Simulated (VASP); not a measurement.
Input of a VASP 6.6.1 run:

The input POSCAR:

```
Be
1.0
    2.2645998697      0.0000000000      0.0000000000
   -1.1322999349      1.9612010165      0.0000000000
    0.0000000000      0.0000000000      3.5612588026
Be
2
Direct
    0.3333333333      0.6666666667      0.2500000000
    0.6666666667      0.3333333333      0.7500000000
```

Contents of INCAR.step1:

```
ALGO = Normal
EDIFF = 1E-4
ENCUT = 520
GGA = PE
ISMEAR = 1
LASPH = T
LCHARG = F
LREAL = F
LWAVE = T
NBANDS = 9
NELM = 100
PREC = Accurate
SIGMA = 0.3
```

INCAR.step2

```
ALGO = Normal
EDIFF = 1E-6
ENCUT = 520
ISIF = 2
ISMEAR = 1
ISTART = 1
LASPH = T
LCHARG = F
LMIXTAU = T
LREAL = F
LWAVE = F
METAGGA = R2SCAN
NBANDS = 9
NELM = 100
PREC = Accurate
SIGMA = 0.3
```

Contents of KPOINTS:

```
k-points
0
Gamma
  16 16 9
```

Potentials or basis: VASP PAW PBE potentials, release 64 (Be).

Command:

```sh
$ cat potpaw_PBE.64/Be/POTCAR > POTCAR
$ cp INCAR.step1 INCAR
$ mpirun -np 1 vasp_std > vasp.out
$ cp INCAR.step2 INCAR
$ mpirun -np 1 vasp_std > vasp.out
```

Question: Estimate the band gap on the k mesh.

Answer: Zero (bands 2 and 3 overlap by 1.70 eV).

Question: What does it give for the pressure?

Answer: 0.2 GPa.

Caveat: the PAW data sets were made with another functional, which shifts forces and pressure a little.

The r2SCAN single point behind this (2 atoms in its input) took 55 s on one MPI rank of Intel Xeon Platinum 8488C (Sapphire Rapids). The host was shared, so the time is rough.
